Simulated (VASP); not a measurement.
# CdS (F-43m) in VASP: further runs

Runs on CdS. Level: PBE. Tasks: single point.

Everything below comes from runs of VASP 6.6.1. Logs are shortened: lines on timing, memory, paths and dates and some standing lists are left out, and cuts for length are marked.

### Step 1. The cell of the first run

Symmetry: F-43m, No. 216, cubic system. The conventional cell has a = 5.927 Å, b = 5.927 Å, c = 5.927 Å, α = 90.00°, β = 90.00°, γ = 90.00°. Cd (site symmetry -43m) has 4 S at 2.57 Å within 3.4 Å. Within 3.4 Å of S (site symmetry -43m) lie 4 Cd at 2.57 Å.

### Step 2. Single point, PBE

The input, INCAR:

```
SYSTEM = CdS
PREC = Accurate ; ENCUT = 500
EDIFF = 1E-6 ; ISMEAR = 0
SIGMA = 0.1 ; LREAL = .False.
LASPH = .True. ; NELM = 120
ALGO = Normal ; ISIF = 2
LWAVE = .False. ; LCHARG = .False.
GGA = PE ; NBANDS = 26
GGA_COMPAT = .False.
```

The input, KPOINTS:

```
regular mesh
0
Gamma
  4 4 4
  0 0 0
```

The input, POSCAR:

```
CdS
1.0
    4.1909898884      0.0000000000      0.0000000000
    0.0000000000      4.1909898884      0.0000000000
    0.0000000000      0.0000000000      5.9269547603
Cd S
2 2
Direct
    0.0000000000      0.0000000000      0.0000000000
    0.5000000000      0.5000000000      0.5000000000
    0.0000000000      0.5000000000      0.2500000000
    0.5000000000      0.0000000000      0.7500000000
```

Potentials or basis: VASP PAW PBE potentials, release 64 (Cd, S).

Command:

```sh
$ cat potpaw_PBE.64/Cd/POTCAR potpaw_PBE.64/S/POTCAR > POTCAR
$ mpirun -np 1 vasp_std > vasp.out
```

OUTCAR:

```text
SYSTEM = CdS
   PREC = Accurate
   ENCUT = 500
   EDIFF = 1E-6
   ISMEAR = 0
   LREAL = .False.
   LASPH = .True.
   NELM = 120
   ISIF = 2
   GGA = PE

 ion  position               nearest neighbor table
   1  0.000  0.000  0.000-   3 2.57   4 2.57   3 2.57   4 2.57
   2  0.500  0.500  0.500-   3 2.57   4 2.57   4 2.57   3 2.57
   3  0.000  0.500  0.250-   1 2.57   2 2.57   1 2.57   2 2.57
   4  0.500  0.000  0.750-   1 2.57   2 2.57   2 2.57   1 2.57

  LATTYP: Found a simple tetragonal cell.
 ALAT       =     4.1909898884
 C/A-ratio  =     1.4142135672

  Lattice vectors:

 A1 = (   4.1909898884,   0.0000000000,   0.0000000000)
 A2 = (   0.0000000000,   4.1909898884,   0.0000000000)
 A3 = (   0.0000000000,   0.0000000000,   5.9269547603)

Analysis of symmetry for initial positions (statically):
=====================================================================
 Subroutine PRICEL returns following result:

  LATTYP: Found a face centered cubic cell.
 ALAT       =     5.9269547501

  Lattice vectors:

 A1 = (  -2.0954949442,  -2.0954949442,  -2.9634773801)
 A2 = (   2.0954949442,  -2.0954949442,  -2.9634773801)
 A3 = (   0.0000000000,  -4.1909898884,   0.0000000000)

   2 primitive cells build up your supercell.

 Routine SETGRP: Setting up the symmetry group for a
 simple tetragonal supercell.

 Subroutine GETGRP returns: Found  8 space group operations
 (whereof  8 operations were pure point group operations)
 out of a pool of 16 trial point group operations.

The static configuration has the point symmetry D_2d.

Analysis of symmetry for dynamics (positions and initial velocities):
=====================================================================
 Subroutine PRICEL returns following result:

  LATTYP: Found a face centered cubic cell.
 ALAT       =     5.9269547501

  Lattice vectors:

 A1 = (  -2.0954949442,  -2.0954949442,  -2.9634773801)
 A2 = (   2.0954949442,  -2.0954949442,  -2.9634773801)
 A3 = (   0.0000000000,  -4.1909898884,   0.0000000000)

   2 primitive cells build up your supercell.

 Routine SETGRP: Setting up the symmetry group for a
 simple tetragonal supercell.

 Subroutine GETGRP returns: Found  8 space group operations
 (whereof  8 operations were pure point group operations)
 out of a pool of 16 trial point group operations.

The dynamic configuration has the point symmetry D_2d.

 Subroutine INISYM returns: Found  8 space group operations
 (whereof  8 operations are pure point group operations),
 and found     2 'primitive' translations

----------------------------------------------------------------------------------------

                                     Primitive cell

  volume of cell :      52.0517

  direct lattice vectors                    reciprocal lattice vectors
    -2.095494944 -2.095494944 -2.963477380    -0.238607114 -0.000000000 -0.168720707
     2.095494944 -2.095494944 -2.963477380     0.238607114 -0.000000000 -0.168720707
     0.000000000 -4.190989888  0.000000000    -0.000000000 -0.238607114  0.168720707

  length of vectors
     4.190989896  4.190989896  4.190989888     0.292232838  0.292232838  0.292232838

  position of ions in fractional coordinates (direct lattice)
     0.000000000  0.000000000  0.000000000
     0.750000000  0.750000000  0.750000000

  ion indices of the primitive-cell ions
   primitive index   ion index
                 1           1
                 2           3

----------------------------------------------------------------------------------------

 KPOINTS: regular mesh

Automatic generation of k-mesh.
 Grid dimensions read from file:
 generate k-points for:    4    4    4

 Generating k-lattice:

  Cartesian coordinates                     Fractional coordinates (reciprocal lattice)
     0.059651778  0.000000000  0.000000000     0.250000000  0.000000000  0.000000000
     0.000000000  0.059651778  0.000000000     0.000000000  0.250000000  0.000000000
     0.000000000  0.000000000  0.042180177     0.000000000  0.000000000  0.250000000

  Length of vectors
     0.059651778  0.059651778  0.042180177

  Shift w.r.t. Gamma in fractional coordinates (k-lattice)
     0.000000000  0.000000000  0.000000000

 Subroutine IBZKPT returns following result:
 ===========================================

 Found     18 irreducible k-points:

 Following reciprocal coordinates:
            Coordinates               Weight
  0.000000  0.000000  0.000000      1.000000
  0.250000  0.000000  0.000000      4.000000
  0.500000  0.000000  0.000000      2.000000
  0.250000  0.250000  0.000000      4.000000
  0.500000  0.250000  0.000000      4.000000
  0.500000  0.500000  0.000000      1.000000
[... 10 lines left out ...]
  0.500000  0.250000  0.500000      4.000000
  0.500000  0.500000  0.500000      1.000000
   k-points           NKPTS =     18   k-points in BZ     NKDIM =     18   number of bands    NBANDS=     26
   number of dos      NEDOS =    301   number of ions     NIONS =      4
   total plane-waves  NPLWV =  49152
   dimension x,y,z NGX =    32 NGY =   32 NGZ =   48
   dimension x,y,z NGXF=    64 NGYF=   64 NGZF=   96
   ions per type =               2   2
   NGX,Y,Z   is equivalent  to a cutoff of  12.69, 12.69, 13.46 a.u.
   NGXF,Y,Z  is equivalent  to a cutoff of  25.39, 25.39, 26.93 a.u.
 SYSTEM =  CdS
   PREC   = accura    normal or accurate (medium, high low for compatibility)
   ISTART =      0    job   : 0-new  1-cont  2-samecut
   ICHARG =      2    charge: 1-file 2-atom 10-const
   ISPIN  =      1    spin polarized calculation?
   LNONCOLLINEAR =      F non collinear calculations
   LSORBIT =      F    spin-orbit coupling
   LASPH  =      T    aspherical Exc in radial PAW
   ENCUT  =  500.0 eV  36.75 Ry    6.06 a.u.   7.64  7.64 10.81*2*pi/ulx,y,z
   NELM   =    120;   NELMIN=  2; NELMDL= -5     # of ELM steps
   EDIFF  = 0.1E-05   stopping-criterion for ELM
   LREAL  =      F    real-space projection
   EDIFFG = 0.1E-04   stopping-criterion for IOM
   NSW    =      0    number of steps for IOM
   IBRION =     -1    ionic relax: 0-MD 1-quasi-New 2-CG
   NFREE  =      0    steps in history (QN), initial steepest desc. (CG)
   ISIF   =      2    stress and relaxation
   ISYM   =      2    0-nonsym 1-usesym 2-fastsym
   POTIM  = 0.5000    time-step for ionic-motion
   TEBEG  =    0.0;   TEEND  =   0.0 temperature during run
   PSTRESS=    0.0 pullay stress
   NELECT =      36.0000    total number of electrons
   NUPDOWN=      -1.0000    fix difference up-down
   EMIN   =  10.00;   EMAX   =-10.00  energy-range for DOS
   EFERMI =   0.00;   METHOD = LEGACY
   ISMEAR =     0;   SIGMA  =   0.10  broadening in eV -4-tet -1-fermi 0-gaus
   EFERMI_NEDOS =   21; number of points for ismear=-14 and -15
   IALGO  =     38    algorithm
   IMIX   =      4    mixing-type and parameters
     AMIX     =   0.40;   BMIX     =  1.00
     AMIX_MAG =   1.60;   BMIX_MAG =  1.00
  volume/ion in A,a.u.               =      26.03       175.63
  Fermi-wavevector in a.u.,A,eV,Ry     =   1.149090  2.171465 17.965240  1.320408
  Thomas-Fermi vector in A             =   2.285762
   LORBIT       =      0    0 simple, 1 ext, 2 COOP (PROOUT), +10 PAW based schemes
   GGA     = PE    functional components
   LHFCALC =     F    Hartree Fock is set to
   AEXX    =    0.0000 exact exchange contribution
   IVDW    =     0    specifies the selected vdW correction
   LEPSILON=     F    determine dielectric tensor
   LRPA    =     F    only Hartree local field effects (RPA)
 non-spin polarized calculation
 Gauss-broadening in eV      SIGMA  =   0.10
  energy-cutoff  :      500.00
  volume of cell :      104.10
 maximum number of plane-waves:      2700
 NGX is ok and might be reduce to    32

 number of electron      36.0000021 magnetization

 Free energy of the ion-electron system (eV)
  ---------------------------------------------------
  ext. energy  EPLUGINS =         0.00000000
  ---------------------------------------------------
  free energy    TOTEN  =       -12.27326272 eV

  energy without entropy =      -12.27326272  energy(sigma->0) =      -12.27326272

 E-fermi :   1.3683     XC(G=0):  -8.9240

 val. band max:        0.9246273831   @ k =   0.0000   0.0000   0.0000
 cond. band min:       1.9628546837   @ k =   0.0000   0.0000   0.0000
 fundamental gap:      1.0382273006
 Fermi energy:         1.3683095688

 k-point     1 :       0.0000    0.0000    0.0000
  band No.  band energies     occupation
      1     -11.1627      2.00000
      2     -10.6626      2.00000
      3      -6.6514      2.00000
      4      -6.6514      2.00000
      5      -6.6513      2.00000
      6      -6.4537      2.00000
[... 18 lines left out ...]
     25       9.9577      0.00000
     26      11.4131      0.00000

 k-point     2 :       0.2500    0.0000    0.0000
  band No.  band energies     occupation
      1     -11.0247      2.00000
      2     -10.6737      2.00000
      3      -6.6089      2.00000
      4      -6.5891      2.00000
      5      -6.5158      2.00000
      6      -6.4738      2.00000
[... 18 lines left out ...]
     25       9.3201      0.00000
     26       9.8726      0.00000

 k-point     3 :       0.5000    0.0000    0.0000
  band No.  band energies     occupation
      1     -10.7839      2.00000
      2     -10.7839      2.00000
      3      -6.5170      2.00000
      4      -6.5170      2.00000
      5      -6.5066      2.00000
      6      -6.5066      2.00000
[... 398 lines left out ...]
 k-point    17 :       0.5000    0.2500    0.5000
  band No.  band energies     occupation
      1     -10.7224      2.00000
      2     -10.7224      2.00000
      3      -6.5064      2.00000
      4      -6.5064      2.00000
      5      -6.4740      2.00000
      6      -6.4740      2.00000
[... 18 lines left out ...]
     25       9.1989      0.00000
     26       9.1989      0.00000

 k-point    18 :       0.5000    0.5000    0.5000
  band No.  band energies     occupation
      1     -10.6641      2.00000
      2     -10.6641      2.00000
      3      -6.4425      2.00000
      4      -6.4425      2.00000
      5      -6.4331      2.00000
      6      -6.4331      2.00000
[... 18 lines left out ...]
     25       8.9936      0.00000
     26       8.9936      0.00000

------------------------ aborting loop because EDIFF is reached ----------------------------------------

  FORCE on cell =-STRESS in cart. coord.  units (eV):
  Direction    XX          YY          ZZ          XY          YZ          ZX
  --------------------------------------------------------------------------------------
  -------------------------------------------------------------------------------------
  Total        0.2344319      0.2344319      0.1496331      0.0000000      0.0000000      0.0000000
  in kB        3.6079668      3.6079668      2.3028910      0.0000000      0.0000000      0.0000000
  external PRESSURE =       3.1729415 kB  Pullay stress =       0.0000000 kB

 VOLUME and BASIS-vectors are now :
 -----------------------------------------------------------------------------
  energy-cutoff  :      500.00
  volume of cell :      104.10
      direct lattice vectors                 reciprocal lattice vectors
     4.190989888  0.000000000  0.000000000     0.238607114  0.000000000  0.000000000
     0.000000000  4.190989888  0.000000000     0.000000000  0.238607114  0.000000000
     0.000000000  0.000000000  5.926954760     0.000000000  0.000000000  0.168720707

 POSITION                                       TOTAL-FORCE (eV/Angst)
 -----------------------------------------------------------------------------------
      0.00000      0.00000      0.00000        -0.000000     -0.000000     -0.000000
      2.09549      2.09549      2.96348         0.000000     -0.000000     -0.000000
      0.00000      2.09549      1.48174        -0.000000      0.000000      0.000000
      2.09549      0.00000      4.44522        -0.000000      0.000000     -0.000000
 -----------------------------------------------------------------------------------
    total drift:                                0.000000      0.000000     -0.000000

  FREE ENERGIE OF THE ION-ELECTRON SYSTEM (eV)
  ---------------------------------------------------
  free  energy   TOTEN  =       -12.2732627173 eV

  energy  without entropy=      -12.2732627173  energy(sigma->0) =      -12.27326272
```

Run time: 36 s. Hardware: 1 thread of Intel Xeon 8481C, shared host; peak memory 0.22 GiB.

What came out:

```
Free energy            : -12.2733 eV
Pressure               : 0.3 GPa
Band gap on the k mesh : 1.04 eV
```

### Step 3. Single point, PBE

The input, INCAR:

```
  PREC = Accurate
  ENCUT = 500
  EDIFF = 1E-6
  ISMEAR = 0
  SIGMA = 0.02
  LREAL = F
  LASPH = T
  NELM = 120
  ALGO = Normal
  ISIF = 2
  LWAVE = F
  LCHARG = F
  GGA = PE
  NBANDS = 26
  GGA_COMPAT = F
```

The input, KPOINTS:

```
regular mesh
0
Gamma
  6 6 6
```

POSCAR is that of step 2.

Potentials or basis: VASP PAW PBE potentials, release 64 (Cd, S).

Command:

```sh
$ cat potpaw_PBE.64/Cd/POTCAR potpaw_PBE.64/S/POTCAR > POTCAR
$ mpirun -np 1 vasp_std > vasp.out
```

OUTCAR:

```text
PREC = Accurate
   ENCUT = 500
   EDIFF = 1E-6
   ISMEAR = 0
   LREAL = F
   LASPH = T
   NELM = 120
   ISIF = 2
   GGA = PE

 ion  position               nearest neighbor table
   1  0.000  0.000  0.000-   3 2.57   4 2.57   3 2.57   4 2.57
   2  0.500  0.500  0.500-   3 2.57   4 2.57   4 2.57   3 2.57
   3  0.000  0.500  0.250-   1 2.57   2 2.57   1 2.57   2 2.57
   4  0.500  0.000  0.750-   1 2.57   2 2.57   2 2.57   1 2.57

  LATTYP: Found a simple tetragonal cell.
 ALAT       =     4.1909898884
 C/A-ratio  =     1.4142135672

  Lattice vectors:

 A1 = (   4.1909898884,   0.0000000000,   0.0000000000)
 A2 = (   0.0000000000,   4.1909898884,   0.0000000000)
 A3 = (   0.0000000000,   0.0000000000,   5.9269547603)

Analysis of symmetry for initial positions (statically):
=====================================================================
 Subroutine PRICEL returns following result:

  LATTYP: Found a face centered cubic cell.
 ALAT       =     5.9269547501

  Lattice vectors:

 A1 = (  -2.0954949442,  -2.0954949442,  -2.9634773801)
[... 182 lines left out ...]

  energy without entropy =      -12.29328962  energy(sigma->0) =      -12.29328962

 E-fermi :   1.0401     XC(G=0):  -8.9274

 val. band max:        0.9164551175   @ k =   0.0000   0.0000   0.0000
 cond. band min:       1.9587988071   @ k =   0.0000   0.0000   0.0000
 fundamental gap:      1.0423436896
 Fermi energy:         1.0401206331

 k-point     1 :       0.0000    0.0000    0.0000
  band No.  band energies     occupation
      1     -11.1710      2.00000
      2     -10.6713      2.00000
      3      -6.6522      2.00000
      4      -6.6521      2.00000
      5      -6.6521      2.00000
      6      -6.4536      2.00000
[... 685 lines left out ...]
     25       8.2949      0.00000
     26       8.2949      0.00000

 [... further k-points ...]

------------------------ aborting loop because EDIFF is reached ----------------------------------------

  FORCE on cell =-STRESS in cart. coord.  units (eV):
  Direction    XX          YY          ZZ          XY          YZ          ZX
  --------------------------------------------------------------------------------------
  -------------------------------------------------------------------------------------
  Total        0.1920934      0.1920934      0.1824671      0.0000000      0.0000000      0.0000000
  in kB        2.9563658      2.9563658      2.8082142      0.0000000      0.0000000      0.0000000
  external PRESSURE =       2.9069819 kB  Pullay stress =       0.0000000 kB

 VOLUME and BASIS-vectors are now :
 -----------------------------------------------------------------------------
  energy-cutoff  :      500.00
  volume of cell :      104.10
      direct lattice vectors                 reciprocal lattice vectors
     4.190989888  0.000000000  0.000000000     0.238607114  0.000000000  0.000000000
     0.000000000  4.190989888  0.000000000     0.000000000  0.238607114  0.000000000
     0.000000000  0.000000000  5.926954760     0.000000000  0.000000000  0.168720707

 POSITION                                       TOTAL-FORCE (eV/Angst)
 -----------------------------------------------------------------------------------
      0.00000      0.00000      0.00000         0.000000      0.000000      0.000000
      2.09549      2.09549      2.96348        -0.000000      0.000000     -0.000000
      0.00000      2.09549      1.48174         0.000000     -0.000000      0.000000
      2.09549      0.00000      4.44522         0.000000     -0.000000      0.000000
 -----------------------------------------------------------------------------------
    total drift:                                0.000000      0.000000     -0.000000

  FREE ENERGIE OF THE ION-ELECTRON SYSTEM (eV)
  ---------------------------------------------------
  free  energy   TOTEN  =       -12.2932896197 eV

  energy  without entropy=      -12.2932896197  energy(sigma->0) =      -12.29328962
```

Run time: 66 s. Hardware: 1 thread of Intel Xeon 8481C, shared host; peak memory 0.25 GiB.

What came out:

- Free energy: -12.2933 eV
- Pressure: 0.3 GPa
- Band gap on the k mesh: 1.04 eV

### Step 4. Single point, PBE

The input, INCAR:

```
SYSTEM = CdS
PREC = Accurate
ENCUT = 500
EDIFF = 1E-6
ISMEAR = 0
SIGMA = 0.02
LREAL = .False.
LASPH = .True.
NELM = 120
ALGO = Normal
ISIF = 2
LWAVE = .False.
LCHARG = .False.
GGA = PE
NBANDS = 26
GGA_COMPAT = .False.
```

The input, KPOINTS:

```
Automatic mesh
0
Gamma
  6 6 6
  0 0 0
```

POSCAR is that of step 3.

Command:

```sh
$ cat potpaw_PBE.64/Cd/POTCAR potpaw_PBE.64/S/POTCAR > POTCAR
$ mpirun -np 1 vasp_std > vasp.out
```

It took 75 s on 1 thread of Intel Xeon 8481C, shared host; peak memory 0.25 GiB.

Results (log left out):

```
Free energy            : -12.2933 eV
Pressure               : 0.3 GPa
Band gap on the k mesh : 1.04 eV
```

Levels at points of the mesh, in eV from the valence-band top:
```
           k point  band 16  band 17  band 18  band 19  band 20  band 21
(0.00, 0.00, 0.00)     0.00     0.00     0.00     1.04     3.63     4.28
(0.50, 0.00, 0.00)    -1.87    -0.70    -0.70     4.13     4.13     6.15
(0.50, 0.50, 0.00)    -1.72    -1.72    -1.72     3.63     3.63     4.28
(0.00, 0.00, 0.50)    -0.93    -0.93    -0.93     3.48     3.48     4.84
(0.50, 0.00, 0.50)    -0.69    -0.68    -0.68     2.94     2.94     7.00
(0.50, 0.50, 0.50)    -2.06    -2.03    -2.03     5.23     5.23     5.44
```
